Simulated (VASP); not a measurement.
# Zn4CdSe5 (an interface model) in VASP: a series of runs

The runs below take Zn4CdSe5 (an interface model) through single point, with PBEsol.

Everything below comes from runs of VASP 6.6.1. Logs are shortened: lines on timing, memory, paths and dates and some standing lists are left out, and cuts for length are marked.

### 1 The cell of the first run

The cell holds layers of an interface, 20 atoms: a = 3.977 Å, b = 3.977 Å, c = 33.626 Å, α = 90.00°, β = 90.00°, γ = 120.00°.

### 2 Single point, PBEsol

Contents of INCAR:

```
ALGO = Normal ; EDIFF = 1E-6
ENCUT = 400 ; GGA = PS
GGA_COMPAT = F ; ISIF = 2
ISMEAR = -1 ; LASPH = T
LCHARG = T ; LELF = T
LREAL = F ; LVHAR = T
LWAVE = F ; NBANDS = 106
NELM = 120 ; PREC = Accurate
SIGMA = 0.05
```

Contents of KPOINTS:

```
k-points
0
Gamma
  6 6 1
```

Contents of POSCAR:

```
Zn4CdSe5
1.0
    3.9766076831      0.0000000000      0.0000000000
   -1.9883038415      3.4438432744      0.0000000000
    0.0000000000      0.0000000000     33.6262619240
Zn Cd Se
8 2 10
Direct
    0.3333330000      0.6666670000      0.9992700000
    0.3333330000      0.6666670000      0.1935350000
    0.3333330000      0.6666670000      0.3877930000
    0.3333330000      0.6666670000      0.5820670000
    0.6666670000      0.3333330000      0.0964040000
    0.6666670000      0.3333330000      0.2906650000
    0.6666670000      0.3333330000      0.4849200000
    0.6666670000      0.3333330000      0.6789860000
    0.3333330000      0.6666670000      0.7853700000
    0.6666670000      0.3333330000      0.8970360000
    0.3333330000      0.6666670000      0.0718290000
    0.3333330000      0.6666670000      0.2660820000
    0.3333330000      0.6666670000      0.4603350000
    0.3333330000      0.6666670000      0.6546150000
    0.3333330000      0.6666670000      0.8626480000
    0.6666670000      0.3333330000      0.1689540000
    0.6666670000      0.3333330000      0.3632090000
    0.6666670000      0.3333330000      0.5574610000
    0.6666670000      0.3333330000      0.7512070000
    0.6666670000      0.3333330000      0.9746750000
```

Potentials or basis: VASP PAW PBE potentials, release 64 (Zn, Cd, Se).

Command:

```
> cat potpaw_PBE.64/Zn/POTCAR potpaw_PBE.64/Cd/POTCAR potpaw_PBE.64/Se/POTCAR > POTCAR
> mpirun -np 1 vasp_std > vasp.out
```

OUTCAR:

```text
EDIFF = 1E-6
   ENCUT = 400
   GGA = PS
   ISIF = 2
   ISMEAR = -1
   LASPH = T
   LREAL = F
   NELM = 120
   PREC = Accurate

 ion  position               nearest neighbor table
   1  0.333  0.667  0.999-  11 2.44  20 2.44  20 2.44  20 2.44
   2  0.333  0.667  0.194-  12 2.44  16 2.44  16 2.44  16 2.44
   3  0.333  0.667  0.388-  13 2.44  17 2.44  17 2.44  17 2.44
   4  0.333  0.667  0.582-  14 2.44  18 2.44  18 2.44  18 2.44
   5  0.667  0.333  0.096-  16 2.44  11 2.44  11 2.44  11 2.44
   6  0.667  0.333  0.291-  17 2.44  12 2.44  12 2.44  12 2.44
[... 12 lines left out ...]
  19  0.667  0.333  0.751-   8 2.43   9 2.57   9 2.57   9 2.57
  20  0.667  0.333  0.975-   1 2.44   1 2.44   1 2.44  10 2.61

  LATTYP: Found a hexagonal cell.
 ALAT       =     3.9766076831
 C/A-ratio  =     8.4560169380

  Lattice vectors:

 A1 = (   3.9766076831,   0.0000000000,   0.0000000000)
 A2 = (  -1.9883038415,   3.4438432744,   0.0000000000)
 A3 = (   0.0000000000,   0.0000000000,  33.6262619240)

Analysis of symmetry for initial positions (statically):
=====================================================================
 Subroutine PRICEL returns:
 Original cell was already a primitive cell.

 Routine SETGRP: Setting up the symmetry group for a
 hexagonal supercell.

 Subroutine GETGRP returns: Found  6 space group operations
 (whereof  6 operations were pure point group operations)
 out of a pool of 24 trial point group operations.

The static configuration has the point symmetry C_3v.

Analysis of symmetry for dynamics (positions and initial velocities):
=====================================================================
 Subroutine PRICEL returns:
 Original cell was already a primitive cell.

 Routine SETGRP: Setting up the symmetry group for a
 hexagonal supercell.

 Subroutine GETGRP returns: Found  6 space group operations
 (whereof  6 operations were pure point group operations)
 out of a pool of 24 trial point group operations.

The dynamic configuration has the point symmetry C_3v.

 Subroutine INISYM returns: Found  6 space group operations
 (whereof  6 operations are pure point group operations),
 and found     1 'primitive' translations

----------------------------------------------------------------------------------------

                                     Primitive cell

  volume of cell :     460.5054

  direct lattice vectors                    reciprocal lattice vectors
     3.976607683  0.000000000  0.000000000     0.251470620  0.145186630  0.000000000
    -1.988303842  3.443843274  0.000000000     0.000000000  0.290373260  0.000000000
     0.000000000  0.000000000 33.626261924     0.000000000  0.000000000  0.029738661

  length of vectors
     3.976607683  3.976607683 33.626261924     0.290373260  0.290373260  0.029738661

  position of ions in fractional coordinates (direct lattice)
     0.333333000  0.666667000  0.999270000
     0.333333000  0.666667000  0.193535000
     0.333333000  0.666667000  0.387793000
     0.333333000  0.666667000  0.582067000
     0.666667000  0.333333000  0.096404000
     0.666667000  0.333333000  0.290665000
[... 12 lines left out ...]
     0.666667000  0.333333000  0.751207000
     0.666667000  0.333333000  0.974675000

  ion indices of the primitive-cell ions
   primitive index   ion index
                 1           1
                 2           2
                 3           3
                 4           4
                 5           5
                 6           6
[... 12 lines left out ...]
                19          19
                20          20

----------------------------------------------------------------------------------------

 KPOINTS: k-points

Automatic generation of k-mesh.
 Grid dimensions read from file:
 generate k-points for:    6    6    1

 Generating k-lattice:

  Cartesian coordinates                     Fractional coordinates (reciprocal lattice)
     0.041911770  0.024197772  0.000000000     0.166666667  0.000000000  0.000000000
     0.000000000  0.048395543  0.000000000     0.000000000  0.166666667  0.000000000
     0.000000000  0.000000000  0.029738661     0.000000000  0.000000000  1.000000000

  Length of vectors
     0.048395543  0.048395543  0.029738661

  Shift w.r.t. Gamma in fractional coordinates (k-lattice)
     0.000000000  0.000000000  0.000000000

 Subroutine IBZKPT returns following result:
 ===========================================

 Found      7 irreducible k-points:

 Following reciprocal coordinates:
            Coordinates               Weight
  0.000000  0.000000  0.000000      1.000000
  0.166667  0.000000  0.000000      6.000000
  0.333333  0.000000  0.000000      6.000000
  0.500000  0.000000  0.000000      3.000000
  0.166667  0.166667  0.000000      6.000000
  0.333333  0.166667  0.000000     12.000000
  0.333333  0.333333  0.000000      2.000000
   k-points           NKPTS =      7   k-points in BZ     NKDIM =      7   number of bands    NBANDS=    106
   number of dos      NEDOS =    301   number of ions     NIONS =     20
   total plane-waves  NPLWV = 175616
   dimension x,y,z NGX =    28 NGY =   28 NGZ =  224
   dimension x,y,z NGXF=    56 NGYF=   56 NGZF=  448
   ions per type =               8   2  10
   NGX,Y,Z   is equivalent  to a cutoff of  11.71, 11.71, 11.07 a.u.
   NGXF,Y,Z  is equivalent  to a cutoff of  23.41, 23.41, 22.15 a.u.
 SYSTEM =  unknown system
   PREC   = accura    normal or accurate (medium, high low for compatibility)
   ISTART =      0    job   : 0-new  1-cont  2-samecut
   ICHARG =      2    charge: 1-file 2-atom 10-const
   ISPIN  =      1    spin polarized calculation?
   LNONCOLLINEAR =      F non collinear calculations
   LSORBIT =      F    spin-orbit coupling
   LASPH  =      T    aspherical Exc in radial PAW
   ENCUT  =  400.0 eV  29.40 Ry    5.42 a.u.   6.48  6.48 54.84*2*pi/ulx,y,z
   NELM   =    120;   NELMIN=  2; NELMDL= -5     # of ELM steps
   EDIFF  = 0.1E-05   stopping-criterion for ELM
   LREAL  =      F    real-space projection
   EDIFFG = 0.1E-04   stopping-criterion for IOM
   NSW    =      0    number of steps for IOM
   IBRION =     -1    ionic relax: 0-MD 1-quasi-New 2-CG
   NFREE  =      0    steps in history (QN), initial steepest desc. (CG)
   ISIF   =      2    stress and relaxation
   ISYM   =      2    0-nonsym 1-usesym 2-fastsym
   POTIM  = 0.5000    time-step for ionic-motion
   TEBEG  =    0.0;   TEEND  =   0.0 temperature during run
   PSTRESS=    0.0 pullay stress
   NELECT =     180.0000    total number of electrons
   NUPDOWN=      -1.0000    fix difference up-down
   EMIN   =  10.00;   EMAX   =-10.00  energy-range for DOS
   EFERMI =   0.00;   METHOD = LEGACY
   ISMEAR =    -1;   SIGMA  =   0.05  broadening in eV -4-tet -1-fermi 0-gaus
   EFERMI_NEDOS =   21; number of points for ismear=-14 and -15
   IALGO  =     38    algorithm
   IMIX   =      4    mixing-type and parameters
     AMIX     =   0.40;   BMIX     =  1.00
     AMIX_MAG =   1.60;   BMIX_MAG =  1.00
  volume/ion in A,a.u.               =      23.03       155.38
  Fermi-wavevector in a.u.,A,eV,Ry     =   1.196981  2.261967 19.493946  1.432765
  Thomas-Fermi vector in A             =   2.332908
   LORBIT       =      0    0 simple, 1 ext, 2 COOP (PROOUT), +10 PAW based schemes
   GGA     = PS    functional components
   LHFCALC =     F    Hartree Fock is set to
   AEXX    =    0.0000 exact exchange contribution
   IVDW    =     0    specifies the selected vdW correction
   LEPSILON=     F    determine dielectric tensor
   LRPA    =     F    only Hartree local field effects (RPA)
 non-spin polarized calculation
  energy-cutoff  :      400.00
  volume of cell :      460.51
 maximum number of plane-waves:      8473
 NGX is ok and might be reduce to    28
   NGX = 13   NGY = 13   NGZ =109

 number of electron     179.9999982 magnetization

 Free energy of the ion-electron system (eV)
  ---------------------------------------------------
  ext. energy  EPLUGINS =         0.00000000
  ---------------------------------------------------
  free energy    TOTEN  =       -66.03734136 eV

  energy without entropy =      -66.03723819  energy(sigma->0) =      -66.03728977

 E-fermi :   2.3859     XC(G=0):  -9.5882

 val. band max:        2.0506822240   @ k =   0.0000   0.0000   0.0000
 cond. band min:       2.6851837520   @ k =   0.0000   0.0000   0.0000
 fundamental gap:      0.6345015280
 Fermi energy:         2.3858961836

 k-point     1 :       0.0000    0.0000    0.0000
  band No.  band energies     occupation
      1     -11.8817      2.00000
      2     -11.7626      2.00000
      3     -11.6599      2.00000
      4     -11.5419      2.00000
      5     -11.4227      2.00000
      6     -11.2786      2.00000
[... 94 lines left out ...]
    101       6.9346      0.00000
    102       7.1767      0.00000

 k-point     2 :       0.1667    0.0000    0.0000
  band No.  band energies     occupation
      1     -11.7216      2.00000
      2     -11.6062      2.00000
      3     -11.5084      2.00000
      4     -11.3999      2.00000
      5     -11.2912      2.00000
      6     -11.1621      2.00000
[... 94 lines left out ...]
    101       6.6312      0.00000
    102       6.6723      0.00000

 k-point     3 :       0.3333    0.0000    0.0000
  band No.  band energies     occupation
      1     -11.3445      2.00000
      2     -11.2424      2.00000
      3     -11.1602      2.00000
      4     -11.0810      2.00000
      5     -11.0055      2.00000
      6     -10.9217      2.00000
[... 94 lines left out ...]
    101       6.2963      0.00000
    102       6.4877      0.00000

 k-point     4 :       0.5000    0.0000    0.0000
  band No.  band energies     occupation
      1     -11.0966      2.00000
      2     -11.0148      2.00000
      3     -10.9525      2.00000
      4     -10.9004      2.00000
      5     -10.8529      2.00000
      6     -10.8022      2.00000
[... 94 lines left out ...]
    101       5.9833      0.00000
    102       6.1740      0.00000

 k-point     5 :       0.1667    0.1667    0.0000
  band No.  band energies     occupation
      1     -11.4498      2.00000
      2     -11.3430      2.00000
      3     -11.2555      2.00000
      4     -11.1669      2.00000
      5     -11.0806      2.00000
      6     -10.9823      2.00000
[... 94 lines left out ...]
    101       6.6345      0.00000
    102       6.6487      0.00000

 k-point     6 :       0.3333    0.1667    0.0000
  band No.  band energies     occupation
      1     -11.1061      2.00000
      2     -11.0224      2.00000
      3     -10.9582      2.00000
      4     -10.9042      2.00000
      5     -10.8555      2.00000
      6     -10.8035      2.00000
[... 94 lines left out ...]
    101       6.1837      0.00000
    102       6.4372      0.00000

 k-point     7 :       0.3333    0.3333    0.0000
  band No.  band energies     occupation
      1     -10.9363      2.00000
      2     -10.9109      2.00000
      3     -10.8679      2.00000
      4     -10.8241      2.00000
      5     -10.7800      2.00000
      6     -10.7354      2.00000
[... 94 lines left out ...]
    101       6.3761      0.00000
    102       6.6231      0.00000
 [bands above 102 left out]

------------------------ aborting loop because EDIFF is reached ----------------------------------------

  FORCE on cell =-STRESS in cart. coord.  units (eV):
  Direction    XX          YY          ZZ          XY          YZ          ZX
  --------------------------------------------------------------------------------------
  -------------------------------------------------------------------------------------
  Total        4.7424624      4.7424624      0.0103334      0.0000000     -0.0000000      0.0000000
  in kB       16.4998410     16.4998410      0.0359515      0.0000000     -0.0000000      0.0000000
  external PRESSURE =      11.0118779 kB  Pullay stress =       0.0000000 kB

 VOLUME and BASIS-vectors are now :
 -----------------------------------------------------------------------------
  energy-cutoff  :      400.00
  volume of cell :      460.51
      direct lattice vectors                 reciprocal lattice vectors
     3.976607683  0.000000000  0.000000000     0.251470620  0.145186630  0.000000000
    -1.988303842  3.443843274  0.000000000     0.000000000  0.290373260  0.000000000
     0.000000000  0.000000000 33.626261924     0.000000000  0.000000000  0.029738661

 POSITION                                       TOTAL-FORCE (eV/Angst)
 -----------------------------------------------------------------------------------
     -0.00000      2.29590     33.60171         0.000000      0.000000      0.002019
     -0.00000      2.29590      6.50786        -0.000000     -0.000000      0.004361
     -0.00000      2.29590     13.04003        -0.000000     -0.000000      0.004034
     -0.00000      2.29590     19.57274         0.000000     -0.000000      0.004612
      1.98831      1.14795      3.24171        -0.000000      0.000000      0.009466
      1.98831      1.14795      9.77398         0.000000      0.000000      0.009062
[... 12 lines left out ...]
      1.98831      1.14795     25.26028        -0.000000      0.000000     -0.037051
      1.98831      1.14795     32.77468         0.000000     -0.000000      0.007602
 -----------------------------------------------------------------------------------
    total drift:                               -0.000000     -0.000001     -0.001132

  FREE ENERGIE OF THE ION-ELECTRON SYSTEM (eV)
  ---------------------------------------------------
  free  energy   TOTEN  =       -66.0373413630 eV

  energy  without entropy=      -66.0372381859  energy(sigma->0) =      -66.03728977
```

Wall time 9.8 min (1 thread of Oxide Virtual Turin-like, shared host); peak memory 0.51 GiB.

Results:

```yaml
Free_energy: -66.0373 eV
Pressure: 1.1 GPa
Largest_force: 0.037 eV/Å
Band_gap_on_the_k_mesh: 0.63 eV
```

Forces on the atoms (eV/Å):
```
Zn   0.000  0.000  0.002
Zn   0.000  0.000  0.004
Zn   0.000  0.000  0.004
Zn   0.000  0.000  0.005
Zn   0.000  0.000  0.009
Zn   0.000  0.000  0.009
Zn   0.000  0.000  0.009
Zn   0.000  0.000  0.008
Cd   0.000  0.000  0.023
Cd   0.000  0.000  0.021
Se   0.000  0.000 -0.006
Se   0.000  0.000 -0.007
Se   0.000  0.000 -0.006
Se   0.000  0.000 -0.006
Se   0.000  0.000 -0.020
Se   0.000  0.000 -0.007
Se   0.000  0.000 -0.007
Se   0.000  0.000 -0.007
Se   0.000  0.000 -0.037
Se   0.000  0.000  0.008
```

Stress tensor (GPa, compression positive):
```
1.65 0.00 0.00
0.00 1.65 0.00
0.00 0.00 0.00
```

Caveat: semilocal functionals underestimate gaps, and a narrow one can read as zero; the PAW data sets were made with another functional, which shifts forces and pressure a little.

### 3 Single point, PBEsol

Contents of INCAR:

```
  PREC = Accurate
  ENCUT = 400
  EDIFF = 1E-6
  ISMEAR = -1
  SIGMA = 0.05
  LREAL = False
  LASPH = True
  NELM = 120
  ALGO = Normal
  ISIF = 2
  LWAVE = False
  LCHARG = True
  GGA = PS
  LELF = True
  LVHAR = True
  NBANDS = 106
  GGA_COMPAT = False
```

Contents of KPOINTS:

```
regular mesh
0
Gamma
  6 6 1
```

Contents of POSCAR:

```
Zn4CdSe5
1.0
    3.9766080000      0.0000000000      0.0000000000
   -1.9883040000      3.4438430000      0.0000000000
    0.0000000000      0.0000000000     33.5960870000
Zn Cd Se
8 2 10
Direct
    0.3333330000      0.6666670000      0.0000930000
    0.3333330000      0.6666670000      0.1945210000
    0.3333330000      0.6666670000      0.3889490000
    0.3333330000      0.6666670000      0.5833770000
    0.6666670000      0.3333330000      0.0973070000
    0.6666670000      0.3333330000      0.2917350000
    0.6666670000      0.3333330000      0.4861630000
    0.6666670000      0.3333330000      0.6805910000
    0.3333330000      0.6666670000      0.7778040000
    0.6666670000      0.3333330000      0.8889490000
    0.3333330000      0.6666670000      0.0728180000
    0.3333330000      0.6666670000      0.2672450000
    0.3333330000      0.6666670000      0.4616730000
    0.3333330000      0.6666670000      0.6561010000
    0.3333330000      0.6666670000      0.8609500000
    0.6666670000      0.3333330000      0.1700310000
    0.6666670000      0.3333330000      0.3644590000
    0.6666670000      0.3333330000      0.5588870000
    0.6666670000      0.3333330000      0.7533150000
    0.6666670000      0.3333330000      0.9720940000
```

Potentials or basis: VASP PAW PBE potentials, release 64 (Zn, Cd, Se).

Command:

```
> cat potpaw_PBE.64/Zn/POTCAR potpaw_PBE.64/Cd/POTCAR potpaw_PBE.64/Se/POTCAR > POTCAR
> mpirun -np 1 vasp_std > vasp.out
```

Wall time 11 min (1 thread of Oxide Virtual Turin-like, shared host); peak memory 0.5 GiB.

The run converged. Its results:

```yaml
Free_energy: -65.5519 eV
Pressure: 2.0 GPa
Largest_force: 1.860 eV/Å
Band_gap_on_the_k_mesh: 0.59 eV
```

Forces on the atoms (eV/Å):
```
Zn   0.000  0.000 -0.490
Zn   0.000  0.000 -0.070
Zn   0.000  0.000 -0.069
Zn   0.000  0.000 -0.070
Zn   0.000  0.000 -0.093
Zn   0.000  0.000 -0.074
Zn   0.000  0.000 -0.073
Zn   0.000  0.000 -0.069
Cd   0.000  0.000  1.860
Cd   0.000  0.000  1.463
Se   0.000  0.000 -0.011
Se   0.000  0.000  0.072
Se   0.000  0.000  0.071
Se   0.000  0.000  0.066
Se   0.000  0.000 -1.403
Se   0.000  0.000  0.072
Se   0.000  0.000  0.071
Se   0.000  0.000  0.071
Se   0.000  0.000 -1.285
Se   0.000  0.000 -0.040
```

Stress tensor (GPa, compression positive):
```
 3.19  0.00  0.00
 0.00  3.19  0.00
 0.00  0.00 -0.49
```

Levels at points of the mesh, in eV from the valence-band top:
```tsv
k point	band 86	band 87	band 88	band 89	band 90	band 91	band 92	band 93	band 94	band 95
(0.00, 0.00, 0.00)	-0.47	-0.29	-0.29	0.00	0.00	0.59	1.47	1.56	1.60	1.82
(0.50, 0.00, 0.00)	-1.76	-1.57	-1.57	-1.44	-1.01	1.93	1.97	2.26	2.35	2.41
```

Caveat: semilocal functionals underestimate gaps, and a narrow one can read as zero; the PAW data sets were made with another functional, which shifts forces and pressure a little.
